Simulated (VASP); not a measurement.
# Na3TeH (Pm-3m) in VASP: a series of runs

Runs on Na3TeH. Level: LDA. Tasks: single point, relaxation of cell and atoms.

Everything below comes from runs of VASP 6.6.1. Logs are shortened: lines on timing, memory, paths and dates and some standing lists are left out, and cuts for length are marked.

**1. The cell of the first run**

Symmetry: Pm-3m, No. 221, cubic system. The conventional cell has a = 4.612 Å, b = 4.612 Å, c = 4.612 Å, α = 90.00°, β = 90.00°, γ = 90.00°. Within 3.0 Å of Na (site symmetry 4/mmm) lie 2 H at 2.31 Å. Te (site symmetry m-3m) has 12 Na at 3.26 Å and 8 H at 3.99 Å within 4.3 Å. Within 3.0 Å of H (site symmetry m-3m) lie 6 Na at 2.31 Å.

**2. Single point, LDA**

INCAR

```
SYSTEM = Na3TeH
PREC     = Accurate       ! precision mode
ENCUT    = 520            ! plane-wave cutoff, eV
EDIFF    = 1E-7           ! SCF threshold, eV
ISMEAR   = 0              ! smearing method
SIGMA    = 0.02           ! smearing width, eV
LREAL    = .FALSE.        ! projectors in reciprocal space
LASPH    = .TRUE.         ! aspherical terms in the spheres
NELM     = 60             ! most SCF steps
ALGO     = Normal         ! electronic algorithm
ISIF     = 2              ! what is computed and relaxed
LWAVE    = .FALSE.        ! write WAVECAR
LCHARG   = .TRUE.         ! write CHGCAR
GGA      = CA             ! functional
LELF     = .TRUE.         ! ELF
LVHAR    = .TRUE.       
NBANDS   = 22             ! bands
```

KPOINTS

```
regular mesh
0
G
  6 6 6
  0 0 0
```

POSCAR

```
Na3TeH
1.0
    4.6117498290      0.0000000000      0.0000000000
    0.0000000000      4.6117498290      0.0000000000
    0.0000000000      0.0000000000      4.6117498290
Na Te H
3 1 1
Direct
    0.5000000000      0.0000000000      0.5000000000
    0.0000000000      0.5000000000      0.5000000000
    0.5000000000      0.5000000000      0.0000000000
    0.0000000000      0.0000000000      0.0000000000
    0.5000000000      0.5000000000      0.5000000000
```

Potentials or basis: VASP PAW LDA potentials, release 64 (Na_pv, Te, H).

Started as:

```console
$ cat potpaw_LDA.64/Na_pv/POTCAR potpaw_LDA.64/Te/POTCAR potpaw_LDA.64/H/POTCAR > POTCAR
$ mpirun -np 1 vasp_std > vasp.out
```

OUTCAR:

```text
SYSTEM = Na3TeH
   PREC = Accurate
   ENCUT = 520
   EDIFF = 1E-7
   ISMEAR = 0
   LREAL = .FALSE.
   LASPH = .TRUE.
   NELM = 60
   ISIF = 2
   GGA = CA

 ion  position               nearest neighbor table
   1  0.500  0.000  0.500-
   2  0.000  0.500  0.500-
   3  0.500  0.500  0.000-
   4  0.000  0.000  0.000-
   5  0.500  0.500  0.500-

  LATTYP: Found a simple cubic cell.
 ALAT       =     4.6117498290

  Lattice vectors:

 A1 = (   4.6117498290,   0.0000000000,   0.0000000000)
 A2 = (   0.0000000000,   4.6117498290,   0.0000000000)
 A3 = (   0.0000000000,   0.0000000000,   4.6117498290)

Analysis of symmetry for initial positions (statically):
=====================================================================
 Subroutine PRICEL returns:
 Original cell was already a primitive cell.

 Routine SETGRP: Setting up the symmetry group for a
 simple cubic supercell.

 Subroutine GETGRP returns: Found 48 space group operations
 (whereof 48 operations were pure point group operations)
 out of a pool of 48 trial point group operations.

The static configuration has the point symmetry O_h .

Analysis of symmetry for dynamics (positions and initial velocities):
=====================================================================
 Subroutine PRICEL returns:
 Original cell was already a primitive cell.

 Routine SETGRP: Setting up the symmetry group for a
 simple cubic supercell.

 Subroutine GETGRP returns: Found 48 space group operations
 (whereof 48 operations were pure point group operations)
 out of a pool of 48 trial point group operations.

The dynamic configuration has the point symmetry O_h .

 Subroutine INISYM returns: Found 48 space group operations
 (whereof 48 operations are pure point group operations),
 and found     1 'primitive' translations

----------------------------------------------------------------------------------------

                                     Primitive cell

  volume of cell :      98.0838

  direct lattice vectors                    reciprocal lattice vectors
     4.611749829  0.000000000  0.000000000     0.216837434  0.000000000  0.000000000
     0.000000000  4.611749829  0.000000000     0.000000000  0.216837434  0.000000000
     0.000000000  0.000000000  4.611749829     0.000000000  0.000000000  0.216837434

  length of vectors
     4.611749829  4.611749829  4.611749829     0.216837434  0.216837434  0.216837434

  position of ions in fractional coordinates (direct lattice)
     0.500000000  0.000000000  0.500000000
     0.000000000  0.500000000  0.500000000
     0.500000000  0.500000000  0.000000000
     0.000000000  0.000000000  0.000000000
     0.500000000  0.500000000  0.500000000

  ion indices of the primitive-cell ions
   primitive index   ion index
                 1           1
                 2           2
                 3           3
                 4           4
                 5           5

----------------------------------------------------------------------------------------

 KPOINTS: regular mesh

Automatic generation of k-mesh.
 Grid dimensions read from file:
 generate k-points for:    6    6    6

 Generating k-lattice:

  Cartesian coordinates                     Fractional coordinates (reciprocal lattice)
     0.036139572  0.000000000  0.000000000     0.166666667  0.000000000  0.000000000
     0.000000000  0.036139572  0.000000000     0.000000000  0.166666667  0.000000000
     0.000000000  0.000000000  0.036139572     0.000000000  0.000000000  0.166666667

  Length of vectors
     0.036139572  0.036139572  0.036139572

  Shift w.r.t. Gamma in fractional coordinates (k-lattice)
     0.000000000  0.000000000  0.000000000

 Subroutine IBZKPT returns following result:
 ===========================================

 Found     20 irreducible k-points:

 Following reciprocal coordinates:
            Coordinates               Weight
  0.000000  0.000000  0.000000      1.000000
  0.166667  0.000000  0.000000      6.000000
  0.333333  0.000000  0.000000      6.000000
  0.500000  0.000000  0.000000      3.000000
  0.166667  0.166667  0.000000     12.000000
  0.333333  0.166667  0.000000     24.000000
[... 12 lines left out ...]
  0.500000  0.500000  0.333333      6.000000
  0.500000  0.500000  0.500000      1.000000
   k-points           NKPTS =     20   k-points in BZ     NKDIM =     20   number of bands    NBANDS=     22
   number of dos      NEDOS =    301   number of ions     NIONS =      5
   total plane-waves  NPLWV =  46656
   dimension x,y,z NGX =    36 NGY =   36 NGZ =   36
   dimension x,y,z NGXF=    72 NGYF=   72 NGZF=   72
   ions per type =               3   1   1
   NGX,Y,Z   is equivalent  to a cutoff of  12.98, 12.98, 12.98 a.u.
   NGXF,Y,Z  is equivalent  to a cutoff of  25.95, 25.95, 25.95 a.u.
 SYSTEM =  Na3TeH
   PREC   = accura    normal or accurate (medium, high low for compatibility)
   ISTART =      0    job   : 0-new  1-cont  2-samecut
   ICHARG =      2    charge: 1-file 2-atom 10-const
   ISPIN  =      1    spin polarized calculation?
   LNONCOLLINEAR =      F non collinear calculations
   LSORBIT =      F    spin-orbit coupling
   LASPH  =      T    aspherical Exc in radial PAW
   ENCUT  =  520.0 eV  38.22 Ry    6.18 a.u.   8.57  8.57  8.57*2*pi/ulx,y,z
   NELM   =     60;   NELMIN=  2; NELMDL= -5     # of ELM steps
   EDIFF  = 0.1E-06   stopping-criterion for ELM
   LREAL  =      F    real-space projection
   EDIFFG = 0.1E-05   stopping-criterion for IOM
   NSW    =      0    number of steps for IOM
   IBRION =     -1    ionic relax: 0-MD 1-quasi-New 2-CG
   NFREE  =      0    steps in history (QN), initial steepest desc. (CG)
   ISIF   =      2    stress and relaxation
   ISYM   =      2    0-nonsym 1-usesym 2-fastsym
   POTIM  = 0.5000    time-step for ionic-motion
   TEBEG  =    0.0;   TEEND  =   0.0 temperature during run
   PSTRESS=    0.0 pullay stress
   NELECT =      28.0000    total number of electrons
   NUPDOWN=      -1.0000    fix difference up-down
   EMIN   =  10.00;   EMAX   =-10.00  energy-range for DOS
   EFERMI =   0.00;   METHOD = LEGACY
   ISMEAR =     0;   SIGMA  =   0.02  broadening in eV -4-tet -1-fermi 0-gaus
   EFERMI_NEDOS =   21; number of points for ismear=-14 and -15
   IALGO  =     38    algorithm
   IMIX   =      4    mixing-type and parameters
     AMIX     =   0.40;   BMIX     =  1.00
     AMIX_MAG =   1.60;   BMIX_MAG =  1.00
  volume/ion in A,a.u.               =      19.62       132.38
  Fermi-wavevector in a.u.,A,eV,Ry     =   1.077941  2.037014 15.809390  1.161957
  Thomas-Fermi vector in A             =   2.213867
   LORBIT       =      0    0 simple, 1 ext, 2 COOP (PROOUT), +10 PAW based schemes
   GGA     = CA    functional components
   LHFCALC =     F    Hartree Fock is set to
   AEXX    =    0.0000 exact exchange contribution
   IVDW    =     0    specifies the selected vdW correction
   LEPSILON=     F    determine dielectric tensor
   LRPA    =     F    only Hartree local field effects (RPA)
 non-spin polarized calculation
 Gauss-broadening in eV      SIGMA  =   0.02
  energy-cutoff  :      520.00
  volume of cell :       98.08
 maximum number of plane-waves:      2680
 NGX is ok and might be reduce to    36

 number of electron      28.0000006 magnetization

 Free energy of the ion-electron system (eV)
  ---------------------------------------------------
  ext. energy  EPLUGINS =         0.00000000
  ---------------------------------------------------
  free energy    TOTEN  =       -15.00573528 eV

  energy without entropy =      -15.00573528  energy(sigma->0) =      -15.00573528

 E-fermi :   2.0658     XC(G=0):  -8.9015

 val. band max:        1.8751857472   @ k =   0.5000   0.5000   0.0000
 cond. band min:       4.5906464025   @ k =   0.5000   0.5000   0.5000
 fundamental gap:      2.7154606553
 Fermi energy:         2.0657832500

 k-point     1 :       0.0000    0.0000    0.0000
  band No.  band energies     occupation
      1     -21.2596      2.00000
      2     -21.2596      2.00000
      3     -21.2596      2.00000
      4     -21.2040      2.00000
      5     -21.2040      2.00000
      6     -21.2040      2.00000
[... 14 lines left out ...]
     21      10.2075      0.00000
     22      10.2075      0.00000

 k-point     2 :       0.1667    0.0000    0.0000
  band No.  band energies     occupation
      1     -21.2558      2.00000
      2     -21.2558      2.00000
      3     -21.2545      2.00000
      4     -21.2052      2.00000
      5     -21.2052      2.00000
      6     -21.2045      2.00000
[... 14 lines left out ...]
     21      10.3797      0.00000
     22      10.6346      0.00000

 k-point     3 :       0.3333    0.0000    0.0000
  band No.  band energies     occupation
      1     -21.2464      2.00000
      2     -21.2464      2.00000
      3     -21.2402      2.00000
      4     -21.2093      2.00000
      5     -21.2093      2.00000
      6     -21.2054      2.00000
[... 14 lines left out ...]
     21      10.6039      0.00000
     22      10.8717      0.00000

 k-point     4 :       0.5000    0.0000    0.0000
  band No.  band energies     occupation
      1     -21.2400      2.00000
      2     -21.2400      2.00000
      3     -21.2263      2.00000
      4     -21.2130      2.00000
      5     -21.2130      2.00000
      6     -21.2059      2.00000
[... 14 lines left out ...]
     21      11.3600      0.00000
     22      11.4380      0.00000

 k-point     5 :       0.1667    0.1667    0.0000
  band No.  band energies     occupation
      1     -21.2588      2.00000
      2     -21.2519      2.00000
      3     -21.2443      2.00000
      4     -21.2117      2.00000
      5     -21.2061      2.00000
      6     -21.1996      2.00000
[... 317 lines left out ...]
 k-point    18 :       0.5000    0.3333    0.3333
  band No.  band energies     occupation
      1     -21.2787      2.00000
      2     -21.2534      2.00000
      3     -21.2505      2.00000
      4     -21.2454      2.00000
      5     -21.1864      2.00000
      6     -21.1791      2.00000
[... 14 lines left out ...]
     21      11.6717      0.00000
     22      13.3083      0.00000

 k-point    19 :       0.5000    0.5000    0.3333
  band No.  band energies     occupation
      1     -21.2851      2.00000
      2     -21.2579      2.00000
      3     -21.2517      2.00000
      4     -21.2517      2.00000
      5     -21.1779      2.00000
      6     -21.1779      2.00000
[... 14 lines left out ...]
     21      11.2330      0.00000
     22      13.6504      0.00000

 k-point    20 :       0.5000    0.5000    0.5000
  band No.  band energies     occupation
      1     -21.2934      2.00000
      2     -21.2576      2.00000
      3     -21.2576      2.00000
      4     -21.2576      2.00000
      5     -21.1725      2.00000
      6     -21.1725      2.00000
[... 14 lines left out ...]
     21      12.2304      0.00000
     22      13.8090      0.00000

------------------------ aborting loop because EDIFF is reached ----------------------------------------

  FORCE on cell =-STRESS in cart. coord.  units (eV):
  Direction    XX          YY          ZZ          XY          YZ          ZX
  --------------------------------------------------------------------------------------
  -------------------------------------------------------------------------------------
  Total        0.0163378      0.0163378      0.0163378      0.0000000      0.0000000      0.0000000
  in kB        0.2668750      0.2668750      0.2668750      0.0000000      0.0000000      0.0000000
  external PRESSURE =       0.2668750 kB  Pullay stress =       0.0000000 kB

 VOLUME and BASIS-vectors are now :
 -----------------------------------------------------------------------------
  energy-cutoff  :      520.00
  volume of cell :       98.08
      direct lattice vectors                 reciprocal lattice vectors
     4.611749829  0.000000000  0.000000000     0.216837434  0.000000000  0.000000000
     0.000000000  4.611749829  0.000000000     0.000000000  0.216837434  0.000000000
     0.000000000  0.000000000  4.611749829     0.000000000  0.000000000  0.216837434

 POSITION                                       TOTAL-FORCE (eV/Angst)
 -----------------------------------------------------------------------------------
      2.30587      0.00000      2.30587         0.000000      0.000000      0.000000
      0.00000      2.30587      2.30587         0.000000      0.000000      0.000000
      2.30587      2.30587      0.00000         0.000000      0.000000      0.000000
      0.00000      0.00000      0.00000         0.000000      0.000000      0.000000
      2.30587      2.30587      2.30587         0.000000      0.000000      0.000000
 -----------------------------------------------------------------------------------
    total drift:                                0.000000      0.000000      0.000000

  FREE ENERGIE OF THE ION-ELECTRON SYSTEM (eV)
  ---------------------------------------------------
  free  energy   TOTEN  =       -15.0057352826 eV

  energy  without entropy=      -15.0057352826  energy(sigma->0) =      -15.00573528
```

It took 24 s on 1 thread of Intel Xeon 8481C, shared host; peak memory 0.19 GiB.

Results:

- Free energy: -15.0057 eV
- Pressure: 0.0 GPa
- Band gap on the k mesh: 2.72 eV (least direct gap 2.94 eV)

Levels at points of the mesh, in eV from the valence-band top:
```
           k point  band 12  band 13  band 14  band 15  band 16  band 17
(0.00, 0.00, 0.00)    -0.46    -0.46    -0.46     4.07     4.07     4.64
(0.50, 0.00, 0.00)    -0.60    -0.21    -0.21     2.73     4.76     4.97
(0.50, 0.50, 0.00)    -2.08    -2.08     0.00     4.60     5.16     6.03
(0.50, 0.50, 0.50)    -1.57    -1.57    -1.57     2.72     2.72     2.72
```

Caveat: spin-orbit coupling is left out, which moves the levels of the heavy elements. A k mesh can miss the band edges.

(Continued in part 2 of 2.)
